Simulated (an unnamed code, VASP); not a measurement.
# Y2AlN3: VASP beside the unnamed code

The input INCAR:

```
SYSTEM = Y2AlN3
ALGO = Normal
EDIFF = 1E-6
EDIFFG = -0.04
ENCUT = 600
GGA = PE
IBRION = 2
ISIF = 3
ISMEAR = 0
LASPH = .True.
LCHARG = .False.
LREAL = .False.
LWAVE = .False.
NELM = 60
NSW = 90
PREC = Accurate
SIGMA = 0.1
```

The input KPOINTS:

```
k-points
0
Gamma
  6 6 6
  0 0 0
```

POSCAR

```
Y2AlN3
1.0
    5.5898395198      0.0000000000      0.0000000000
   -2.7949197599      4.8409430273      0.0000000000
    0.0000000000      0.0000000000      3.2135767146
Y Al N
2 1 3
Direct
    0.3333333333      0.6666666667      0.0847625319
    0.6666666667      0.3333333333      0.9152374681
    0.0000000000      0.0000000000      0.5000000000
    0.3315876326      0.0000000000      0.5000000000
    0.0000000000      0.3315876326      0.5000000000
    0.6684123674      0.6684123674      0.5000000000
```

Input for the unnamed code:

```yaml
crystal:
  lattice:
    - [5.5898395198, 0.0, 0.0]
    - [-2.7949197599, 4.8409430273, 0.0]
    - [0.0, 0.0, 3.2135767146]
  atoms:
    - { symbol: "Y", position: [0.3333333333, 0.6666666667, 0.0847625319] }
    - { symbol: "Y", position: [0.6666666667, 0.3333333333, 0.9152374681] }
    - { symbol: Al, position: [0.0, 0.0, 0.5] }
    - { symbol: "N", position: [0.3315876326, 0.0, 0.5] }
    - { symbol: "N", position: [0.0, 0.3315876326, 0.5] }
    - { symbol: "N", position: [0.6684123674, 0.6684123674, 0.5] }
basis:
  ecutwfc: 420
kpoints:
  mp_grid: { grid: [6, 6, 6] }
hamiltonian:
  xc: pbe
scf:
  occupations: { method: gaussian, width: 0.1 }
  lower_state_search: "off"
output:
  forces: true
  stress: true
  eigenvalues: true
relax:
  adjacent_minimum: "off"
  f_tol: 0.04
  max_steps: 70
  cell: { stress_tol: 0.4 }
```

Alike in both runs: task relaxation of cell and atoms; functional PBE; k mesh 6 × 6 × 6; occupations gaussian, width 0.1 eV; no spin polarisation.

```csv
,VASP,unnamed code
version,VASP 6.6.1,unnamed code
potentials or method,"VASP PAW PBE potentials, release 64 (Y_sv, Al, N)","scalar-relativistic, plane waves, PAW"
plane-wave cutoff (eV),600,420
valence electrons in the cell,40,40
```

|  | VASP | unnamed code | unnamed code less VASP |
| --- | --- | --- | --- |
| gap on the k mesh at the Fermi level, each at its own relaxed structure (eV) | 1.74 | 1.75 | +0.005 |
| relaxed volume (Å³/atom) | 14.44 | 14.49 | +0.052 |
| relaxed length of the cell vector where the two differ most in proportion (Å) | 5.583 | 5.590 | +0.0072 |

Cost of the runs:

|  | VASP | unnamed code |
| --- | --- | --- |
| wall time | not given | 16 s |
| run on | 1 core | 1 thread |
| processor | Intel Xeon 8259CL | Intel Xeon Platinum 8488C (Sapphire Rapids) |
| launch command | `mpirun -np 1 vasp_std > vasp.out` | `dft run input.yaml --threads 1 --pin off --max-ram 2560MiB --backend cpu --events-out ev --progress --plain --runs-dir out` |

Each run was timed once on a host shared with other jobs, which can slow it. The unnamed code's time covers its whole relaxation, of 2 steps. The unnamed code was a development build.
